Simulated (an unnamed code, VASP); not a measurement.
# YLuO: VASP beside the unnamed code

Contents of INCAR:

```
ALGO = Normal
EDIFF = 1E-6
ENCUT = 520
GGA = PE
ISIF = 2
ISMEAR = 0
LASPH = True
LCHARG = True
LELF = True
LREAL = False
LVHAR = True
LWAVE = False
NBANDS = 96
NELM = 80
PREC = Accurate
SIGMA = 0.2
```

KPOINTS

```
k-points
0
Gamma
  6 4 2
```

POSCAR

```
YLuO
1.0
    1.8229490532     -3.1574403798      0.0000000000
   -5.4688471597     -3.1574403798      0.0000000000
    0.0000000000      0.0000000000    -11.9800707173
Y Lu O
4 4 4
Direct
    0.0000000000      0.6666666667      0.6208720663
    0.5000000000      0.1666666667      0.6208720663
    0.5000000000      0.8333333333      0.3791279337
    0.0000000000      0.3333333333      0.3791279337
    0.5000000000      0.8333333333      0.8783972388
    0.0000000000      0.3333333333      0.8783972388
    0.0000000000      0.6666666667      0.1216027612
    0.5000000000      0.1666666667      0.1216027612
    0.0000000000      0.6666666667      0.9236765653
    0.5000000000      0.1666666667      0.9236765653
    0.5000000000      0.8333333333      0.0763234347
    0.0000000000      0.3333333333      0.0763234347
```

Input for the unnamed code:

```yaml
crystal:
  lattice:
    - [1.8229490532, -3.1574403798, 0.0]
    - [-5.4688471597, -3.1574403798, 0.0]
    - [0.0, 0.0, -11.9800707173]
  atoms:
    - { symbol: "Y", position: [0.0, 0.6666666667, 0.6208720663] }
    - { symbol: "Y", position: [0.5, 0.1666666667, 0.6208720663] }
    - { symbol: "Y", position: [0.5, 0.8333333333, 0.3791279337] }
    - { symbol: "Y", position: [0.0, 0.3333333333, 0.3791279337] }
    - { symbol: Lu, position: [0.5, 0.8333333333, 0.8783972388] }
    - { symbol: Lu, position: [0.0, 0.3333333333, 0.8783972388] }
    - { symbol: Lu, position: [0.0, 0.6666666667, 0.1216027612] }
    - { symbol: Lu, position: [0.5, 0.1666666667, 0.1216027612] }
    - { symbol: O, position: [0.0, 0.6666666667, 0.9236765653] }
    - { symbol: O, position: [0.5, 0.1666666667, 0.9236765653] }
    - { symbol: O, position: [0.5, 0.8333333333, 0.0763234347] }
    - { symbol: O, position: [0.0, 0.3333333333, 0.0763234347] }
basis:
  ecutwfc: 420
kpoints:
  mp_grid: { grid: [6, 4, 2] }
hamiltonian:
  xc: pbe
scf:
  occupations: { method: gaussian, width: 0.2 }
  lower_state_search: "off"
output:
  forces: true
  stress: true
  eigenvalues: true
```

Alike in both runs: task single point; functional PBE; k mesh 6 × 4 × 2; occupations gaussian, width 0.2 eV; no spin polarisation.

|  | VASP | unnamed code |
| --- | --- | --- |
| version | VASP 6.6.1 | unnamed code |
| potentials or method | VASP PAW PBE potentials, release 64 (Y_sv, Lu, O), cutoff 520 eV | scalar-relativistic, plane waves, PAW |
| valence electrons in the cell | 168 | 168 |

|  | VASP | unnamed code | unnamed code less VASP |
| --- | --- | --- | --- |
| gap on the k mesh at the Fermi level (eV) | none | none | - |
| pressure (GPa) | 0.5 | 0.1 | -0.43 |
| traceless stress, the component that is largest in VASP (GPa) | -0.38 | -0.14 | +0.236 |
| rms of the force components (eV/Å) | 0.032 | 0.009 | -0.0235 |

Atom by atom the forces differ by 0.033 eV/Å (rms over components). A gap of «none» marks a metal or a gap that the smearing closes. With one functional, cell and mesh, what is left measures potentials, basis and numerics.

Spin-orbit coupling is off throughout.

How long it took:

- unnamed code: 49 s of wall time on 1 thread of an Intel Xeon at 2.7 GHz, started by `dft run input.yaml --threads 1 --pin off --max-ram 2560MiB --backend cpu --events-out ev --progress --plain --runs-dir out`.

Each time is that of a single run on a shared host, so it is rough. A run may also have computed things that aren't shown. The unnamed code was a development build. These times show the scale of the cost.
